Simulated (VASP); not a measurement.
Input of a VASP 6.6.1 run:

POSCAR

```
TaN
1.0
    0.0000000000      2.1790013100      2.1790013100
    2.1790013100      0.0000000000      2.1790013100
    2.1790013100      2.1790013100      0.0000000000
Ta N
1 1
Direct
    0.5000000000      0.5000000000      0.5000000000
    0.0000000000      0.0000000000      0.0000000000
```

INCAR.step1

```
SYSTEM = TaN
PREC = Accurate
ENCUT = 660
ISMEAR = 0
SIGMA = 0.05
LREAL = .FALSE.
LASPH = .TRUE.
NELM = 200
ISPIN = 2
MAGMOM = 0.07 0.01
LMAXMIX = 4
LDAU = .TRUE.
LDAUTYPE = 2
LDAUL = 2 -1
LDAUU = 4 0
LDAUJ = 0 0
NBANDS = 19
GGA = PE
ALGO = Normal
EDIFF = 1E-5
LWAVE = .TRUE.
LCHARG = .FALSE.
GGA_COMPAT = .FALSE.
```

File INCAR.step2:

```
SYSTEM = TaN
PREC = Accurate
ENCUT = 660
EDIFF = 1E-6
ISMEAR = 0
SIGMA = 0.05
LREAL = .FALSE.
LASPH = .TRUE.
NELM = 200
ALGO = Normal
ISIF = 2
LWAVE = .FALSE.
LCHARG = .TRUE.
ISPIN = 2
MAGMOM = 0.07 0.01
LORBIT = 11
LMAXMIX = 4
LDAU = .TRUE.
LDAUTYPE = 2
LDAUL = 2 -1
LDAUU = 4 0
LDAUJ = 0 0
LDAUPRINT = 1
METAGGA = R2SCAN
LMIXTAU = .TRUE.
LELF = .TRUE.
LVHAR = .TRUE.
NBANDS = 19
ISTART = 1
GGA_COMPAT = .FALSE.
```

File KPOINTS:

```
regular mesh
0
G
  7 7 7
  0 0 0
```

Potentials or basis: VASP PAW PBE potentials, release 64 (Ta_pv, N).

Launch:

```bash
$ cat potpaw_PBE.64/Ta_pv/POTCAR potpaw_PBE.64/N/POTCAR > POTCAR
$ cp INCAR.step1 INCAR
$ mpirun -np 1 vasp_std > vasp.out
$ cp INCAR.step2 INCAR
$ mpirun -np 1 vasp_std > vasp.out
```

Problem. Predict the band gap on the k mesh.

Solution. Zero (filled and empty bands overlap).

Problem. What does it give for the net moment?

Solution. 0.00 μB per cell.

Eigenvalues of the final occupation matrices:
| site | spin | trace | eigenvalues |
| --- | --- | --- | --- |
| site 1 d | 1 | 1.19 | 0.20 0.20 0.26 0.26 0.26 |
| site 1 d | 2 | 1.19 | 0.20 0.20 0.26 0.26 0.26 |

Caveat: spin-orbit coupling is left out, which moves the levels of the heavy elements.

Timing: the r2SCAN+U single point behind this (2 atoms in its input) took 1.8 min on one MPI rank of Intel Xeon 8481C. The host was shared with other jobs.
